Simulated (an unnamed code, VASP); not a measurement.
## One calculation of B2Se, two programs

```
CELL_PARAMETERS angstrom
-2.11544 2.11544 3.95203
2.11544 -2.11544 3.95203
2.11544 2.11544 -3.95203
ATOMIC_POSITIONS crystal
B 0.98696 0.48696 0.50000
B 0.23696 0.23696 0.00000
B 0.51304 0.01304 0.50000
B 0.76304 0.76304 0.00000
Se 0.25000 0.75000 0.50000
Se 0.50000 0.50000 0.00000
```

Change from the starting cell: species swapped into the Mo2N type (I4_1/amd, No. 141).

Alike in both runs: task single point; functional PBE; k mesh 6 × 6 × 6; occupations gaussian, width 0.1 eV; no spin polarisation.

|  | VASP | unnamed code |
| --- | --- | --- |
| version | VASP 6.6.1 | unnamed code |
| potentials or method | VASP PAW PBE potentials, release 64 (B, Se) | scalar-relativistic, plane waves, PAW |
| plane-wave cutoff (eV) | 520 | 420 |
| valence electrons in the cell | 24 | 44 |

|  | VASP | unnamed code | unnamed code less VASP |
| --- | --- | --- | --- |
| gap on the k mesh at the Fermi level (eV) | none | none | - |
| pressure (GPa) | 11.3 | 11.1 | -0.26 |
| traceless stress, the component that is largest in VASP (GPa) | 6.96 | 6.88 | -0.084 |
| rms of the force components (eV/Å) | 0.864 | 0.855 | -0.0086 |

Atom by atom the forces differ by 0.009 eV/Å (rms over components). A gap of «none» marks a metal or a gap that the smearing closes. The functional is the same, so the differences come from potentials, cutoffs and numerics. VASP's potentials hold 24 valence electrons a cell and the unnamed code's 44, so a difference there can come from the potentials and not from the codes.

Time and hardware:

- unnamed code: 6.4 s of wall time on 1 thread of an Arm Neoverse N1, started by `dft run input.yaml --threads 1 --pin off --max-ram 2560MiB --backend cpu --events-out ev --progress --plain --runs-dir out`.

Each time is that of a single run on a shared host, so it is rough. A run may also have computed things that aren't shown. The unnamed code was a development build.
